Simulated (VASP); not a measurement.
**Li3Sc: single point with PBE**

Crystal: Li3Sc.

```
CELL_PARAMETERS angstrom
5.40043 0.00000 0.00000
0.00000 5.40043 0.00000
0.00000 0.00000 5.90227
ATOMIC_POSITIONS crystal
Li 0.50000 0.00000 0.75001
Li 0.00000 0.50000 0.74999
Li 0.00000 0.50000 0.25001
Li 0.50000 0.00000 0.24999
Li 0.50000 0.50000 0.75000
Li 0.50000 0.50000 0.25000
Sc 0.00000 0.00000 0.00000
Sc 0.00000 0.00000 0.50000
```

The cell was generated, and may not be a known phase.

| Item | Value |
| --- | --- |
| Program | VASP 6.6.1 |
| Task | single point |
| Functional | PBE |
| Potentials or basis | VASP PAW PBE potentials, release 64 (Li_sv, Sc_sv) |
| Cutoff | 520 eV |
| k mesh | 4 × 4 × 4 |
| Occupations | gaussian, width 0.1 eV |
| Spin | no spin polarisation |

- Band gap on the k mesh: zero (bands 20 and 21 overlap by 1.29 eV)

Levels at points of the mesh, in eV from the Fermi level:
```tsv
k point	band 17	band 18	band 19	band 20	band 21	band 22	band 23	band 24
(0.00, 0.00, 0.00)	-0.32	-0.31	-0.31	-0.25	-0.25	-0.01	0.63	0.79
(0.50, 0.00, 0.00)	-0.34	-0.19	-0.17	-0.13	-0.01	0.25	0.79	0.93
(0.50, 0.50, 0.00)	-1.36	-1.36	-0.21	-0.21	0.60	0.91	0.91	1.30
(0.00, 0.00, 0.50)	-0.08	-0.08	-0.08	-0.08	0.35	0.35	0.88	0.88
(0.50, 0.00, 0.50)	-1.68	-1.68	0.43	0.43	0.62	0.62	0.71	0.71
(0.50, 0.50, 0.50)	-0.89	-0.89	-0.85	-0.85	-0.85	-0.85	1.37	1.37
```

It took 49 s on 1 thread of Intel(R) Xeon(R) 6975P-C (Granite Rapids), with other jobs on the host, peak memory 0.29 GiB.
